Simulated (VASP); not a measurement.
# Ni (Pm-3m) in VASP: further runs

Runs on Ni. Level: LDA. Tasks: single point, relaxation of cell and atoms.

Program: VASP 6.6.1. These are calculated values, not measurements. Logs are shortened: lines on timing, memory, paths and dates and some standing lists are left out, and cuts for length are marked.

## Step 1: The cell of the first run

It takes space group Pm-3m (No. 221, cubic). The conventional cell has a = 2.259 Å, b = 2.259 Å, c = 2.259 Å, α = 90.00°, β = 90.00°, γ = 90.00°. Ni (site symmetry m-3m) has 6 Ni at 2.26 Å within 3.0 Å.

## Step 2: Single point, LDA

The input, INCAR:

```
PREC = Accurate
ENCUT = 520
EDIFF = 1E-6
ISMEAR = -1
SIGMA = 0.1
LREAL = F
LASPH = T
NELM = 60
ALGO = Normal
ISIF = 2
LWAVE = F
LCHARG = T
GGA = CA
LELF = T
LVHAR = T
NBANDS = 11
```

The input, KPOINTS:

```
Automatic mesh
0
Gamma
  14 14 14
```

The input, POSCAR:

```
Ni
1.0
    2.2588386216      0.0000000000      0.0000000000
    0.0000000000      2.2588386216      0.0000000000
    0.0000000000      0.0000000000      2.2588386216
Ni
1
Direct
    0.0000000000      0.0000000000      0.0000000000
```

Potentials or basis: VASP PAW LDA potentials, release 64 (Ni).

Command:

```
> cat potpaw_LDA.64/Ni/POTCAR > POTCAR
> mpirun -np 1 vasp_std > vasp.out
```

OUTCAR:

```text
PREC = Accurate
   ENCUT = 520
   EDIFF = 1E-6
   ISMEAR = -1
   LREAL = F
   LASPH = T
   NELM = 60
   ISIF = 2
   GGA = CA

 ion  position               nearest neighbor table
   1  0.000  0.000  0.000-

  LATTYP: Found a simple cubic cell.
 ALAT       =     2.2588386216

  Lattice vectors:

 A1 = (   2.2588386216,   0.0000000000,   0.0000000000)
 A2 = (   0.0000000000,   2.2588386216,   0.0000000000)
 A3 = (   0.0000000000,   0.0000000000,   2.2588386216)

Analysis of symmetry for initial positions (statically):
=====================================================================
 Subroutine PRICEL returns:
 Original cell was already a primitive cell.

 Routine SETGRP: Setting up the symmetry group for a
 simple cubic supercell.

 Subroutine GETGRP returns: Found 48 space group operations
 (whereof 48 operations were pure point group operations)
 out of a pool of 48 trial point group operations.

The static configuration has the point symmetry O_h .

Analysis of symmetry for dynamics (positions and initial velocities):
=====================================================================
 Subroutine PRICEL returns:
 Original cell was already a primitive cell.

 Routine SETGRP: Setting up the symmetry group for a
 simple cubic supercell.

 Subroutine GETGRP returns: Found 48 space group operations
 (whereof 48 operations were pure point group operations)
 out of a pool of 48 trial point group operations.

The dynamic configuration has the point symmetry O_h .

 Subroutine INISYM returns: Found 48 space group operations
 (whereof 48 operations are pure point group operations),
 and found     1 'primitive' translations

----------------------------------------------------------------------------------------

                                     Primitive cell

  volume of cell :      11.5254

  direct lattice vectors                    reciprocal lattice vectors
     2.258838622  0.000000000  0.000000000     0.442705375  0.000000000  0.000000000
     0.000000000  2.258838622  0.000000000     0.000000000  0.442705375  0.000000000
     0.000000000  0.000000000  2.258838622     0.000000000  0.000000000  0.442705375

  length of vectors
     2.258838622  2.258838622  2.258838622     0.442705375  0.442705375  0.442705375

  position of ions in fractional coordinates (direct lattice)
     0.000000000  0.000000000  0.000000000

  ion indices of the primitive-cell ions
   primitive index   ion index
                 1           1

----------------------------------------------------------------------------------------

 KPOINTS: Automatic mesh

Automatic generation of k-mesh.
 Grid dimensions read from file:
 generate k-points for:   14   14   14

 Generating k-lattice:

  Cartesian coordinates                     Fractional coordinates (reciprocal lattice)
     0.031621813  0.000000000  0.000000000     0.071428571  0.000000000  0.000000000
     0.000000000  0.031621813  0.000000000     0.000000000  0.071428571  0.000000000
     0.000000000  0.000000000  0.031621813     0.000000000  0.000000000  0.071428571

  Length of vectors
     0.031621813  0.031621813  0.031621813

  Shift w.r.t. Gamma in fractional coordinates (k-lattice)
     0.000000000  0.000000000  0.000000000

 Subroutine IBZKPT returns following result:
 ===========================================

 Found    120 irreducible k-points:

 Following reciprocal coordinates:
            Coordinates               Weight
  0.000000  0.000000  0.000000      1.000000
  0.071429  0.000000  0.000000      6.000000
  0.142857  0.000000  0.000000      6.000000
  0.214286  0.000000  0.000000      6.000000
  0.285714  0.000000  0.000000      6.000000
  0.357143  0.000000  0.000000      6.000000
[... 16 lines left out ...]
  0.285714  0.214286  0.000000     24.000000
  0.357143  0.214286  0.000000     24.000000
 [... further k-points ...]
   k-points           NKPTS =    120   k-points in BZ     NKDIM =    120   number of bands    NBANDS=     11
   number of dos      NEDOS =    301   number of ions     NIONS =      1
   total plane-waves  NPLWV =   5832
   dimension x,y,z NGX =    18 NGY =   18 NGZ =   18
   dimension x,y,z NGXF=    36 NGYF=   36 NGZF=   36
   ions per type =               1
   NGX,Y,Z   is equivalent  to a cutoff of  13.25, 13.25, 13.25 a.u.
   NGXF,Y,Z  is equivalent  to a cutoff of  26.50, 26.50, 26.50 a.u.
 SYSTEM =  unknown system
   PREC   = accura    normal or accurate (medium, high low for compatibility)
   ISTART =      0    job   : 0-new  1-cont  2-samecut
   ICHARG =      2    charge: 1-file 2-atom 10-const
   ISPIN  =      1    spin polarized calculation?
   LNONCOLLINEAR =      F non collinear calculations
   LSORBIT =      F    spin-orbit coupling
   LASPH  =      T    aspherical Exc in radial PAW
   ENCUT  =  520.0 eV  38.22 Ry    6.18 a.u.   4.20  4.20  4.20*2*pi/ulx,y,z
   NELM   =     60;   NELMIN=  2; NELMDL= -5     # of ELM steps
   EDIFF  = 0.1E-05   stopping-criterion for ELM
[... 57 lines left out ...]
  band No.  band energies     occupation
      1      -0.2263      2.00000
      2       4.4799      2.00000
      3       4.4799      2.00000
      4       8.3245      0.62789
      5       8.3245      0.62789
      6       8.3245      0.62789
      7      28.7813      0.00000
      8      28.7813      0.00000
      9      28.7813      0.00000
     10      32.9164      0.00000
     11      32.9164      0.00000

 k-point     2 :       0.0714    0.0000    0.0000
  band No.  band energies     occupation
      1      -0.0653      2.00000
      2       4.5036      2.00000
      3       4.5570      2.00000
      4       8.2585      0.93930
      5       8.2585      0.93930
      6       8.3298      0.60544
      7      26.8110      0.00000
      8      29.0027      0.00000
      9      29.0027      0.00000
     10      32.9405      0.00000
     11      34.2896      0.00000

 k-point     3 :       0.1429    0.0000    0.0000
  band No.  band energies     occupation
      1       0.4063      2.00000
      2       4.5704      2.00000
      3       4.7807      2.00000
      4       8.0773      1.68868
      5       8.0773      1.68867
      6       8.3446      0.54489
      7      23.6796      0.00000
      8      29.6507      0.00000
      9      29.6507      0.00000
     10      33.0129      0.00000
     11      35.3454      0.00000

 k-point     4 :       0.2143    0.0000    0.0000
  band No.  band energies     occupation
      1       1.1511      2.00000
      2       4.6683      2.00000
      3       5.1303      2.00000
      4       7.8244      1.97102
      5       7.8244      1.97102
      6       8.3660      0.46425
      7      20.5887      0.00000
      8      30.6827      0.00000
      9      30.6827      0.00000
     10      33.1326      0.00000
     11      35.7608      0.00000

 k-point     5 :       0.2857    0.0000    0.0000
  band No.  band energies     occupation
      1       2.0925      2.00000
      2       4.7788      2.00000
      3       5.5811      2.00000
      4       7.5550      1.99801
      5       7.5550      1.99801
      6       8.3898      0.38475
      7      17.7383      0.00000
      8      32.0428      0.00000
      9      32.0428      0.00000
     10      33.2939      0.00000
     11      36.0061      0.00000
[... 211 lines left out ...]
 k-point    21 :       0.5000    0.1429    0.0000
  band No.  band energies     occupation
      1       4.5921      2.00000
      2       5.3491      2.00000
      3       5.5877      2.00000
      4       7.1556      1.99996
      5       8.2172      1.14481
      6       8.9425      0.00189
      7      12.6244      0.00000
      8      30.0319      0.00000
      9      31.7922      0.00000
     10      35.6158      0.00000
     11      37.6846      0.00000

 k-point    22 :       0.2143    0.2143    0.0000
  band No.  band energies     occupation
      1       2.4007      2.00000
      2       5.0372      2.00000
      3       5.6259      2.00000
      4       7.4028      1.99957
      5       7.8384      1.96674
      6       7.9434      1.90779
      7      20.9739      0.00000
      8      23.0816      0.00000
      9      32.5186      0.00000
     10      34.8939      0.00000
     11      37.6063      0.00000

 k-point    23 :       0.2857    0.2143    0.0000
  band No.  band energies     occupation
      1       3.1831      2.00000
      2       5.1436      2.00000
      3       5.9919      2.00000
      4       7.4164      1.99950
      5       7.6247      1.99602
      6       7.9376      1.91277
      7      18.7102      0.00000
      8      23.4685      0.00000
      9      33.8394      0.00000
     10      34.8194      0.00000
     11      35.4252      0.00000

 k-point    24 :       0.3571    0.2143    0.0000
  band No.  band energies     occupation
      1       3.9354      2.00000
      2       5.1903      2.00000
      3       6.1162      2.00000
      4       7.4063      1.99955
      5       7.9662      1.88553
      6       8.0175      1.81589
      7      16.1663      0.00000
      8      24.6470      0.00000
      9      32.3920      0.00000
     10      35.4343      0.00000
     11      35.8065      0.00000

 [... further k-points ...]

------------------------ aborting loop because EDIFF is reached ----------------------------------------

  FORCE on cell =-STRESS in cart. coord.  units (eV):
  Direction    XX          YY          ZZ          XY          YZ          ZX
  --------------------------------------------------------------------------------------
  -------------------------------------------------------------------------------------
  Total       -0.0085829     -0.0085829     -0.0085829      0.0000000     -0.0000000      0.0000000
  in kB       -1.1931267     -1.1931267     -1.1931267      0.0000000     -0.0000000      0.0000000
  external PRESSURE =      -1.1931267 kB  Pullay stress =       0.0000000 kB

 VOLUME and BASIS-vectors are now :
 -----------------------------------------------------------------------------
  energy-cutoff  :      520.00
  volume of cell :       11.53
      direct lattice vectors                 reciprocal lattice vectors
     2.258838622  0.000000000  0.000000000     0.442705375  0.000000000  0.000000000
     0.000000000  2.258838622  0.000000000     0.000000000  0.442705375  0.000000000
     0.000000000  0.000000000  2.258838622     0.000000000  0.000000000  0.442705375

 POSITION                                       TOTAL-FORCE (eV/Angst)
 -----------------------------------------------------------------------------------
      0.00000      0.00000      0.00000         0.000000      0.000000      0.000000
 -----------------------------------------------------------------------------------
    total drift:                                0.000000      0.000000      0.000000

  FREE ENERGIE OF THE ION-ELECTRON SYSTEM (eV)
  ---------------------------------------------------
  free  energy   TOTEN  =        -5.8474782804 eV

  energy  without entropy=       -5.7749407193  energy(sigma->0) =       -5.81120950
```

It took 5 s on 1 thread of Intel Xeon 6975P-C (Granite Rapids), shared host; peak memory 0.12 GiB.

What came out:

```yaml
Free_energy: -5.8475 eV
Pressure: -0.1 GPa
Band_gap_on_the_k_mesh: zero (band 5 reaches 9.16 eV, above the bottom of band 6 at 7.73 eV)
```

Caveat: the run has no spin polarisation. Spin polarisation is off, so any magnetic state and its effect on volume and gap are missing.

## Step 3: Single point, LDA (volume scaled by 0.88)

The input, INCAR:

```
ALGO     = Normal         # electronic algorithm
EDIFF    = 1E-6           # SCF threshold, eV
ENCUT    = 520            # plane-wave cutoff, eV
GGA      = CA             # functional
ISIF     = 2              # what is computed and relaxed
ISMEAR   = -1             # smearing method
LASPH    = True           # aspherical terms in the spheres
LCHARG   = False          # write CHGCAR
LREAL    = False          # projectors in reciprocal space
LWAVE    = False          # write WAVECAR
NBANDS   = 11             # bands
NELM     = 100            # most SCF steps
PREC     = Accurate       # precision mode
SIGMA    = 0.1            # smearing width, eV
```

The input, KPOINTS:

```
k-points
0
Gamma
  16 16 16
```

The input, POSCAR:

```
Ni
1.0
    2.1646088451      0.0000000000      0.0000000000
    0.0000000000      2.1646088451      0.0000000000
    0.0000000000      0.0000000000      2.1646088451
Ni
1
Direct
    0.0000000000      0.0000000000      0.0000000000
```

Potentials or basis: VASP PAW LDA potentials, release 64 (Ni).

Command:

```
> cat potpaw_LDA.64/Ni/POTCAR > POTCAR
> mpirun -np 1 vasp_std > vasp.out
```

It took 3.4 s on 1 thread of Intel Xeon 6975P-C (Granite Rapids), shared host; peak memory 0.12 GiB.

Results (log left out):

- Free energy: -5.7262 eV
- Pressure: 32.2 GPa
- Band gap on the k mesh: zero (band 5 reaches 11.28 eV, above the bottom of band 6 at 9.61 eV)

Levels at points of the mesh, in eV from the Fermi level:
```csv
k point,band 3,band 4,band 5,band 6,band 7,band 8
"(0.00, 0.00, 0.00)",-4.51,0.10,0.10,0.10,22.14,22.14
"(0.50, 0.00, 0.00)",-1.62,-1.38,-1.38,0.23,5.04,26.63
"(0.50, 0.50, 0.00)",-1.07,-1.07,1.04,5.85,5.85,12.94
"(0.50, 0.50, 0.50)",-4.07,1.12,1.12,13.93,13.93,13.93
```

Caveat: the cell differs from its parent crystal (volume scaled by 0.88); the run has no spin polarisation.

## Step 4: Relaxation of cell and atoms, LDA

This run uses another cell than the first one, of 11.81 Å³/atom, 1.025 times its volume.

The input, INCAR:

```
SYSTEM = Ni
ALGO     = Normal         ! electronic algorithm
EDIFF    = 1E-6           ! SCF threshold, eV
EDIFFG   = -0.01          ! ionic threshold
ENCUT    = 600            ! plane-wave cutoff, eV
IBRION   = 2              ! ionic algorithm
ISIF     = 3              ! what is computed and relaxed
ISMEAR   = -1             ! smearing method
LASPH    = .TRUE.         ! aspherical terms in the spheres
LCHARG   = .FALSE.        ! write CHGCAR
LREAL    = .FALSE.        ! projectors in reciprocal space
LWAVE    = .FALSE.        ! write WAVECAR
NELM     = 60             ! most SCF steps
NSW      = 80             ! ionic steps
PREC     = Accurate       ! precision mode
SIGMA    = 0.1            ! smearing width, eV
```

The input, KPOINTS:

```
k-points
0
G
  14 14 14
  0 0 0
```

The input, POSCAR:

```
Ni
1.0
    2.2775907947      0.0000000000      0.0000000000
    0.0000000000      2.2775907947      0.0000000000
    0.0000000000      0.0000000000      2.2775907947
Ni
1
Direct
    0.0000000000      0.0000000000      0.0000000000
```

Command:

```
> cat potpaw_LDA.64/Ni/POTCAR > POTCAR
> mpirun -np 1 vasp_std > vasp.out
```

It took 9.2 s on 1 thread of Intel Xeon 6975P-C (Granite Rapids), shared host; peak memory 0.13 GiB.

The run converged. Its results:

| Item | Value |
| --- | --- |
| Free energy | -5.8476 eV |
| Relaxed volume | 11.51 Å³/atom |
| Relaxed cell | a = 2.258 Å, b = 2.258 Å, c = 2.258 Å, α = 90.00°, β = 90.00°, γ = 90.00° |
| Space group after relaxing (to 0.05 Å) | Pm-3m (No. 221) |
| Energy gained by relaxing | 4.4 meV/atom |
| Ionic steps | 3 |
| Pressure after relaxing | 0.0 GPa |
| Band gap on the k mesh | zero (band 5 reaches 9.18 eV, above the bottom of band 6 at 7.74 eV) |

Step by step:
```csv
step,energy change (eV),largest force (eV/Å),pressure (GPa),volume (Å³)
1,0.0000,0.0000,-4.57,11.81
2,-0.0007,0.0000,4.59,11.25
3,-0.0044,0.0000,-0.01,11.51
```

Final structure:
```
CELL_PARAMETERS angstrom
2.25801 0.00000 0.00000
0.00000 2.25801 0.00000
0.00000 0.00000 2.25801
ATOMIC_POSITIONS crystal
Ni 0.00000 0.00000 0.00000
```

Levels at points of the mesh, in eV from the Fermi level:
| k point | band 3 | band 4 | band 5 | band 6 | band 7 | band 8 |
| --- | --- | --- | --- | --- | --- | --- |
| (0.00, 0.00, 0.00) | -3.77 | 0.08 | 0.08 | 0.08 | 20.55 | 20.55 |
| (0.50, 0.00, 0.00) | -1.19 | -1.14 | -1.14 | 0.19 | 4.30 | 25.46 |
| (0.50, 0.50, 0.00) | -0.89 | -0.89 | 0.85 | 5.50 | 5.50 | 12.12 |
| (0.50, 0.50, 0.50) | -3.35 | 0.91 | 0.91 | 12.60 | 12.60 | 12.60 |

Caveat: the run has no spin polarisation.

## Step 5: Single point, LDA (volume scaled by 0.92)

The input, INCAR:

```
SYSTEM = Ni
PREC     = Accurate       ! precision mode
ENCUT    = 600            ! plane-wave cutoff, eV
EDIFF    = 1E-6           ! SCF threshold, eV
ISMEAR   = -1             ! smearing method
SIGMA    = 0.1            ! smearing width, eV
LREAL    = .FALSE.        ! projectors in reciprocal space
LASPH    = .TRUE.         ! aspherical terms in the spheres
NELM     = 120            ! most SCF steps
ALGO     = Normal         ! electronic algorithm
ISIF     = 2              ! what is computed and relaxed
LWAVE    = .FALSE.        ! write WAVECAR
LCHARG   = .FALSE.        ! write CHGCAR
GGA      = CA             ! functional
NBANDS   = 11             ! bands
GGA_COMPAT= .FALSE.
```

The input, KPOINTS:

```
regular mesh
0
G
  16 16 16
  0 0 0
```

The input, POSCAR:

```
Ni
1.0
    2.1969212036      0.0000000000      0.0000000000
    0.0000000000      2.1969212036      0.0000000000
    0.0000000000      0.0000000000      2.1969212036
Ni
1
Direct
    0.0000000000      0.0000000000      0.0000000000
```

Command:

```
> cat potpaw_LDA.64/Ni/POTCAR > POTCAR
> mpirun -np 1 vasp_std > vasp.out
```

It took 20 s on 1 thread of AMD EPYC 7R13, shared host; peak memory 0.1 GiB.

Results (log left out):

```yaml
Free_energy: -5.7989 eV
Pressure: 18.7 GPa
Band_gap_on_the_k_mesh: zero (band 5 reaches 10.51 eV, above the bottom of band 6 at 8.95 eV)
```

Levels at points of the mesh, in eV from the Fermi level:
```
           k point  band 3  band 4  band 5  band 6  band 7  band 8
(0.00, 0.00, 0.00)   -4.24    0.09    0.09    0.09   21.57   21.57
(0.50, 0.00, 0.00)   -1.46   -1.29   -1.29    0.21    4.77   26.22
(0.50, 0.50, 0.00)   -1.01   -1.01    0.96    5.72    5.72   12.64
(0.50, 0.50, 0.50)   -3.80    1.04    1.04   13.44   13.44   13.44
```

Caveat: the cell differs from its parent crystal (volume scaled by 0.92); the run has no spin polarisation.

## Step 6: Overview

```csv
task,cell,k mesh,cutoff (eV),gap on the mesh (eV),pressure (GPa)
single point,"a = 2.259 Å, 1 atom",14 × 14 × 14,520,none,-0.1
single point,"a = 2.165 Å, 1 atom",16 × 16 × 16,520,none,32.2
relaxation of cell and atoms,"relaxed from a = 2.278 Å, 1 atom",14 × 14 × 14,600,none,0.0
single point,"a = 2.197 Å, 1 atom",16 × 16 × 16,600,none,18.7
```

Alike in all rows: level LDA; potentials or basis VASP PAW LDA potentials, release 64 (Ni); no spin polarisation; smearing fermi-dirac 0.1 eV.

Caveats: the run has no spin polarisation.

Total energies depend on the potentials used, so only differences within one code and one set of settings carry meaning.
